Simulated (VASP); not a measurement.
# Ge: elastic constants with LDA

Ge:

```
CELL_PARAMETERS angstrom
0.00000 2.78666 2.78666
2.78666 0.00000 2.78666
2.78666 2.78666 0.00000
ATOMIC_POSITIONS crystal
Ge 0.50000 0.50000 0.50000
Ge 0.75000 0.75000 0.75000
```

```
Program                   : VASP 6.6.1
Task                      : elastic constants
Functional                : LDA
Potentials or basis       : VASP PAW LDA potentials, release 64 (Ge_d)
Cutoff                    : 600 eV
k mesh                    : 14 × 14 × 14
Occupations               : fermi-dirac, width 0.1 eV
Spin                      : no spin polarisation
Dipole correction         : no
Ions in elastic constants : relaxed
Further INCAR settings    : ALGO = Normal; EDIFF = 1e-08; NBANDS = 21; IBRION = 6; POTIM = 0.015; NSW = 1; ISIF = 3
```

* Elastic constants C11, C12, C44: 131, 57, 63 GPa
* Voigt bulk modulus: 82 GPa
* Highest phonon frequency at Γ: 299 cm⁻¹

Phonon frequencies in cm⁻¹ (negative: imaginary):
| q point | frequencies |
| --- | --- |
| (0.000, 0.000, 0.000) | 0 0 0 299 299 299 |

Elastic tensor in Voigt notation (GPa, in the Cartesian axes of the cell as first typed):
```
131  57  57   0   0   0
 57 131  57   0   0   0
 57  57 131   0   0   0
  0   0   0  63   0   0
  0   0   0   0  63   0
  0   0   0   0   0  63
```

Clamped-ion elastic tensor (GPa):
```
131  57  57   0   0   0
 57 131  57   0   0   0
 57  57 131   0   0   0
  0   0   0  93   0   0
  0   0   0   0  93   0
  0   0   0   0   0  93
```

Wall time 75 min on 1 thread of Oxide Virtual Turin-like Processor, with other jobs on the host, peak memory 1.1 GiB.

Note on the elastic constants: the cell is under a pressure of 2.2 GPa, the mean of the first three numbers on OUTCAR's first "in kB" line. VASP's IBRION = 6 tables leave the pressure out of the nine constants of the upper-left block (C11, C12, …, C33). This is a convention, and it matters only for a stressed cell: the moduli and the test of stability need the slopes of stress against strain, which include it. So 2.2 GPa was added to those nine, and the others, such as C44, are unchanged. That makes C11 131 GPa in place of 129, and the Voigt bulk modulus 82 GPa in place of 79.

Caveat: the cell is under stress, which shifts elastic constants.
